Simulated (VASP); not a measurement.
# PbSe in VASP: single point with PBE-based screened hybrid with 30 % exact exchange

Aim: the single point of PbSe with PBE-based screened hybrid with 30 % exact exchange.

All numbers are computed with VASP 6.6.1; they aren't measurements. Logs are shortened: lines on timing, memory, paths and dates and some standing lists are left out, and cuts for length are marked.

## 1. The cell of the first run

The typed cell holds 4 atoms: a = 7.225 Å, b = 4.347 Å, c = 7.225 Å, α = 72.49°, β = 35.01°, γ = 72.49°.

## 2. Single point, PBE-based screened hybrid with 30 % exact exchange

The input, POSCAR:

```
PbSe
1.0
    0.0000000000      6.5386893505      3.0736696448
    3.0736710572      0.0000000000      3.0736696448
    3.0736710572      6.5386893505      0.0000000000
Pb Se
2 2
Direct
    0.1324232432      0.8506251004      0.1493748996
    0.8506251004      0.1324232432      0.8675767568
    0.6373151741      0.3456374823      0.6543625177
    0.3456374823      0.6373151741      0.3626848259
```

The input, INCAR.step1:

```
SYSTEM = PbSe
PREC = Accurate ; ENCUT = 520
EDIFF = 1E-5 ; ISMEAR = 0
SIGMA = 0.01 ; LREAL = .False.
LASPH = .True. ; NELM = 100
ALGO = Normal ; ISIF = 2
LWAVE = .True. ; LCHARG = .False.
GGA = PE ; NBANDS = 28
KPAR = 4
```

The input, INCAR.step2:

```
SYSTEM = PbSe
PREC = Accurate ; ENCUT = 520
EDIFF = 1E-7 ; ISMEAR = 0
SIGMA = 0.01 ; LREAL = .False.
LASPH = .True. ; NELM = 100
ALGO = Normal ; ISIF = 2
LWAVE = .False. ; LCHARG = .False.
GGA = PE ; LHFCALC = .True.
AEXX = 0.3 ; HFSCREEN = 0.5
PRECFOCK = Normal ; ISTART = 1
NBANDS = 28 ; KPAR = 4
```

The input, KPOINTS:

```
regular mesh
0
Gamma
  4 4 4
  0 0 0
```

Potentials or basis: VASP PAW PBE potentials, release 64 (Pb_d, Se).

Command:

```console
> cat potpaw_PBE.64/Pb_d/POTCAR potpaw_PBE.64/Se/POTCAR > POTCAR
> cp INCAR.step1 INCAR
> mpirun -np 4 vasp_std > vasp.out
> cp INCAR.step2 INCAR
> mpirun -np 4 vasp_std > vasp.out
```

OUTCAR:

```text
SYSTEM = PbSe
   PREC = Accurate
   ENCUT = 520
   EDIFF = 1E-7
   ISMEAR = 0
   LREAL = .False.
   LASPH = .True.
   NELM = 100
   ISIF = 2
   GGA = PE
   LHFCALC = .True.
   AEXX = 0.3
   HFSCREEN = 0.5
   PRECFOCK = Normal
   ISTART = 1

 ion  position               nearest neighbor table
   1  0.132  0.851  0.149-   4 2.79   3 3.07   3 3.07   3 3.07   3 3.07   2 3.69
   2  0.851  0.132  0.868-   3 2.79   4 3.07   4 3.07   4 3.07   4 3.07   1 3.69
   3  0.637  0.346  0.654-   2 2.79   1 3.07   1 3.07   1 3.07   1 3.07
   4  0.346  0.637  0.363-   1 2.79   2 3.07   2 3.07   2 3.07   2 3.07

  LATTYP: Found a body centered tetragonal cell.
 ALAT       =     4.3468262966
 C/A-ratio  =     3.0084889086

  Lattice vectors:

 A1 = (   0.0000000000,  -6.5386893505,  -3.0736696448)
 A2 = (   0.0000000000,  -6.5386893505,   3.0736696448)
 A3 = (  -3.0736710572,   6.5386893505,   0.0000000000)

Analysis of symmetry for initial positions (statically):
=====================================================================
 Subroutine PRICEL returns:
 Original cell was already a primitive cell.

 Routine SETGRP: Setting up the symmetry group for a
 body centered tetragonal supercell.

 Subroutine GETGRP returns: Found  4 space group operations
 (whereof  4 operations were pure point group operations)
 out of a pool of 16 trial point group operations.

The static configuration has the point symmetry C_2v.

Analysis of symmetry for dynamics (positions and initial velocities):
=====================================================================
 Subroutine PRICEL returns:
 Original cell was already a primitive cell.

 Routine SETGRP: Setting up the symmetry group for a
 body centered tetragonal supercell.

 Subroutine GETGRP returns: Found  4 space group operations
 (whereof  4 operations were pure point group operations)
 out of a pool of 16 trial point group operations.

The dynamic configuration has the point symmetry C_2v.

 Subroutine INISYM returns: Found  4 space group operations
 (whereof  4 operations are pure point group operations),
 and found     1 'primitive' translations

----------------------------------------------------------------------------------------

                                     Primitive cell

  volume of cell :     123.5479

  direct lattice vectors                    reciprocal lattice vectors
     0.000000000  6.538689351  3.073669645    -0.162671929  0.076467924  0.162672004
     3.073671057  0.000000000  3.073669645     0.162671929 -0.076467924  0.162672004
     3.073671057  6.538689351  0.000000000     0.162671929  0.076467924 -0.162672004

  length of vectors
     7.225088478  4.346826297  7.225089078     0.242428713  0.242428713  0.242428713

  position of ions in fractional coordinates (direct lattice)
     0.132423243  0.850625100  0.149374900
     0.850625100  0.132423243  0.867576757
     0.637315174  0.345637482  0.654362518
     0.345637482  0.637315174  0.362684826

  ion indices of the primitive-cell ions
   primitive index   ion index
                 1           1
                 2           2
                 3           3
                 4           4

----------------------------------------------------------------------------------------

 KPOINTS: regular mesh

Automatic generation of k-mesh.
 Grid dimensions read from file:
 generate k-points for:    4    4    4

 Generating k-lattice:

  Cartesian coordinates                     Fractional coordinates (reciprocal lattice)
    -0.040667982  0.019116981  0.040668001     0.250000000  0.000000000 -0.000000000
     0.040667982 -0.019116981  0.040668001     0.000000000  0.250000000  0.000000000
     0.040667982  0.019116981 -0.040668001    -0.000000000 -0.000000000  0.250000000

  Length of vectors
     0.060607178  0.060607178  0.060607178

  Shift w.r.t. Gamma in fractional coordinates (k-lattice)
     0.000000000  0.000000000  0.000000000

 Subroutine IBZKPT returns following result:
 ===========================================

 Found     18 irreducible k-points:

 Following reciprocal coordinates:
            Coordinates               Weight
  0.000000  0.000000  0.000000      1.000000
  0.250000  0.000000  0.000000      8.000000
  0.500000  0.000000  0.000000      4.000000
  0.250000  0.250000  0.000000      2.000000
  0.000000 -0.250000 -0.250000      2.000000
  0.500000  0.250000 -0.000000      8.000000
[... 10 lines left out ...]
  0.250000 -0.250000  0.500000      2.000000
  0.500000  0.000000  0.500000      1.000000
   k-points           NKPTS =     18   k-points in BZ     NKDIM =     64   number of bands    NBANDS=     28
   number of dos      NEDOS =    301   number of ions     NIONS =      4
   total plane-waves  NPLWV =  93312
   dimension x,y,z NGX =    54 NGY =   32 NGZ =   54
   dimension x,y,z NGXF=   108 NGYF=   64 NGZF=  108
   ions per type =               2   2
   NGX,Y,Z   is equivalent  to a cutoff of  12.43, 12.24, 12.43 a.u.
   NGXF,Y,Z  is equivalent  to a cutoff of  24.85, 24.48, 24.85 a.u.
 SYSTEM =  PbSe
   PREC   = accura    normal or accurate (medium, high low for compatibility)
   ISTART =      1    job   : 0-new  1-cont  2-samecut
   ICHARG =      0    charge: 1-file 2-atom 10-const
   ISPIN  =      1    spin polarized calculation?
   LNONCOLLINEAR =      F non collinear calculations
   LSORBIT =      F    spin-orbit coupling
   LASPH  =      T    aspherical Exc in radial PAW
   ENCUT  =  520.0 eV  38.22 Ry    6.18 a.u.  13.43  8.08 13.43*2*pi/ulx,y,z
   NELM   =    100;   NELMIN=  2; NELMDL=  0     # of ELM steps
   EDIFF  = 0.1E-06   stopping-criterion for ELM
   LREAL  =      F    real-space projection
   EDIFFG = 0.1E-05   stopping-criterion for IOM
   NSW    =      0    number of steps for IOM
   IBRION =     -1    ionic relax: 0-MD 1-quasi-New 2-CG
   NFREE  =      0    steps in history (QN), initial steepest desc. (CG)
   ISIF   =      2    stress and relaxation
   ISYM   =      3    0-nonsym 1-usesym 2-fastsym
   POTIM  = 0.5000    time-step for ionic-motion
   TEBEG  =    0.0;   TEEND  =   0.0 temperature during run
   PSTRESS=    0.0 pullay stress
   NELECT =      40.0000    total number of electrons
   NUPDOWN=      -1.0000    fix difference up-down
   EMIN   =  10.00;   EMAX   =-10.00  energy-range for DOS
   EFERMI =   0.00;   METHOD = LEGACY
   ISMEAR =     0;   SIGMA  =   0.01  broadening in eV -4-tet -1-fermi 0-gaus
   EFERMI_NEDOS =   21; number of points for ismear=-14 and -15
   IALGO  =     38    algorithm
   IMIX   =      1    mixing-type and parameters
     AMIX     =   0.40;   BMIX     =  1.00
     AMIX_MAG =   1.60;   BMIX_MAG =  1.00
  volume/ion in A,a.u.               =      30.89       208.44
  Fermi-wavevector in a.u.,A,eV,Ry     =   1.124130  2.124297 17.193240  1.263667
  Thomas-Fermi vector in A             =   2.260800
   LORBIT       =      0    0 simple, 1 ext, 2 COOP (PROOUT), +10 PAW based schemes
   GGA     = PE    functional components
   LHFCALC =     T    Hartree Fock is set to
   PRECFOCK=normal    Normal, Fast or Accurate (Low or Medium for compatibility)
   ENCUT4O =  -1.0   cutoff for four orbital integrals eV
   NKREDX  =     1    reduce k-point grid by
   NKREDY  =     1    reduce k-point grid by
   NKREDZ  =     1    reduce k-point grid by
   AEXX    =    0.3000 exact exchange contribution
   HFSCREEN=    0.5000 screening length (either q_TF or 0.3 A-1)
   HFSCREENC=   0.5000 screening length for correlation (either q_TF or 0.3 A-1)
   ENCUTFOCK=  -1.0 apply spherical cutoff to Coloumb kernel
   IVDW    =     0    specifies the selected vdW correction
   LEPSILON=     F    determine dielectric tensor
   LRPA    =     F    only Hartree local field effects (RPA)
 non-spin polarized calculation
 Gauss-broadening in eV      SIGMA  =   0.01
  energy-cutoff  :      520.00
  volume of cell :      123.55
 maximum number of plane-waves:      3352
 NGX is ok and might be reduce to    54

 number of electron      40.0000001 magnetization

 Free energy of the ion-electron system (eV)
  ---------------------------------------------------
  ext. energy  EPLUGINS =         0.00000000
  ---------------------------------------------------
  free energy    TOTEN  =       -17.91749471 eV

  energy without entropy =      -17.91749471  energy(sigma->0) =      -17.91749471

 E-fermi :   3.9579     XC(G=0):  -7.7376

 val. band max:        3.8414242676   @ k =   0.0000   0.0000   0.0000
 cond. band min:       4.7066775487   @ k =   0.5000   0.0000   0.5000
 fundamental gap:      0.8652532811
 Fermi energy:         3.9579289440

 k-point     1 :       0.0000    0.0000    0.0000
  band No.  band energies     occupation
      1     -14.4093      2.00000
      2     -14.3689      2.00000
      3     -14.3372      2.00000
      4     -14.3314      2.00000
      5     -14.3262      2.00000
      6     -14.3130      2.00000
[... 20 lines left out ...]
     27      10.2837      0.00000
     28      10.2837      0.00000

 k-point     2 :       0.2500    0.0000    0.0000
  band No.  band energies     occupation
      1     -14.4054      2.00000
      2     -14.3471      2.00000
      3     -14.3429      2.00000
      4     -14.3312      2.00000
      5     -14.3244      2.00000
      6     -14.3157      2.00000
[... 20 lines left out ...]
     27      10.5641      0.00000
     28      11.3010      0.00000

 k-point     3 :       0.5000    0.0000    0.0000
  band No.  band energies     occupation
      1     -14.4012      2.00000
      2     -14.3508      2.00000
      3     -14.3498      2.00000
      4     -14.3326      2.00000
      5     -14.3131      2.00000
      6     -14.3100      2.00000
[... 20 lines left out ...]
     27      11.5440      0.00000
     28      12.7070      0.00000

 k-point     4 :       0.2500    0.2500    0.0000
  band No.  band energies     occupation
      1     -14.3910      2.00000
      2     -14.3895      2.00000
      3     -14.3501      2.00000
      4     -14.3191      2.00000
      5     -14.3123      2.00000
      6     -14.3065      2.00000
[... 392 lines left out ...]
     27      10.0432      0.00000
     28      12.1821      0.00000

 k-point    17 :       0.2500   -0.2500    0.5000
  band No.  band energies     occupation
      1     -14.4434      2.00000
      2     -14.3676      2.00000
      3     -14.3438      2.00000
      4     -14.3215      2.00000
      5     -14.3101      2.00000
      6     -14.3037      2.00000
[... 20 lines left out ...]
     27      10.0431      0.00000
     28      12.1821      0.00000

 k-point    18 :       0.5000    0.0000    0.5000
  band No.  band energies     occupation
      1     -14.4797      2.00000
      2     -14.3400      2.00000
      3     -14.3292      2.00000
      4     -14.3234      2.00000
      5     -14.3152      2.00000
      6     -14.3115      2.00000
[... 20 lines left out ...]
     27      10.6694      0.00000
     28      10.8373      0.00000

------------------------ aborting loop because EDIFF is reached ----------------------------------------

  FORCE on cell =-STRESS in cart. coord.  units (eV):
  Direction    XX          YY          ZZ          XY          YZ          ZX
  --------------------------------------------------------------------------------------
  -------------------------------------------------------------------------------------
  Total        0.6234462      0.5340636      0.6234989      0.0000000      0.0000000      0.0000000
  in kB        8.0848926      6.9257739      8.0855770      0.0000000      0.0000000      0.0000000
  external PRESSURE =       7.6987478 kB  Pullay stress =       0.0000000 kB

 VOLUME and BASIS-vectors are now :
 -----------------------------------------------------------------------------
  energy-cutoff  :      520.00
  volume of cell :      123.55
      direct lattice vectors                 reciprocal lattice vectors
     0.000000000  6.538689351  3.073669645    -0.162671929  0.076467924  0.162672004
     3.073671057  0.000000000  3.073669645     0.162671929 -0.076467924  0.162672004
     3.073671057  6.538689351  0.000000000     0.162671929  0.076467924 -0.162672004

 POSITION                                       TOTAL-FORCE (eV/Angst)
 -----------------------------------------------------------------------------------
      3.07367      1.84259      3.02157         0.000000      0.096833     -0.000061
      3.07367     11.23479      3.02157         0.000000     -0.096833     -0.000061
      3.07367      8.44588      3.02127         0.000000      0.098364      0.000061
      3.07367      4.63150      3.02127         0.000000     -0.098364      0.000061
 -----------------------------------------------------------------------------------
    total drift:                                0.000016     -0.000001      0.000060

  FREE ENERGIE OF THE ION-ELECTRON SYSTEM (eV)
  ---------------------------------------------------
  free  energy   TOTEN  =       -17.9174947100 eV

  energy  without entropy=      -17.9174947100  energy(sigma->0) =      -17.91749471
```

Run time: 87 min. Hardware: 4 MPI ranks of Intel Xeon Platinum 8488C (Sapphire Rapids), shared host; peak memory 0.48 GiB.

What came out:

- Free energy: -17.9175 eV
- Pressure: 0.8 GPa
- Largest force: 0.098 eV/Å
- Band gap on the k mesh: 0.87 eV (least direct gap 1.44 eV)

Forces on the atoms (eV/Å):
```
Pb   0.000  0.097  0.000
Pb   0.000 -0.097  0.000
Se   0.000  0.098  0.000
Se   0.000 -0.098  0.000
```

Levels at points of the mesh, in eV from the valence-band top:
| k point | band 16 | band 17 | band 18 | band 19 | band 20 | band 21 | band 22 | band 23 | band 24 | band 25 |
| --- | --- | --- | --- | --- | --- | --- | --- | --- | --- | --- |
| (0.00, 0.00, 0.00) | -2.87 | -2.87 | -1.94 | -1.94 | 0.00 | 4.31 | 4.76 | 4.84 | 4.84 | 5.07 |
| (0.50, 0.00, 0.00) | -2.19 | -1.44 | -1.30 | -0.62 | -0.20 | 1.44 | 1.96 | 2.34 | 2.81 | 2.93 |
| (0.50, 0.50, 0.00) | -4.59 | -3.50 | -3.12 | -2.52 | -1.08 | 2.70 | 4.49 | 4.98 | 6.17 | 6.29 |
| (0.00, 0.50, 0.50) | -4.59 | -3.50 | -3.12 | -2.52 | -1.08 | 2.70 | 4.49 | 4.98 | 6.17 | 6.29 |
| (0.50, 0.00, 0.50) | -3.05 | -2.59 | -1.69 | -1.69 | -1.19 | 0.87 | 4.40 | 5.50 | 5.50 | 5.97 |

Caveat: the PAW data sets were made with another functional, which shifts forces and pressure a little; spin-orbit coupling is left out, which moves the levels of the heavy elements. A k mesh can miss the band edges.
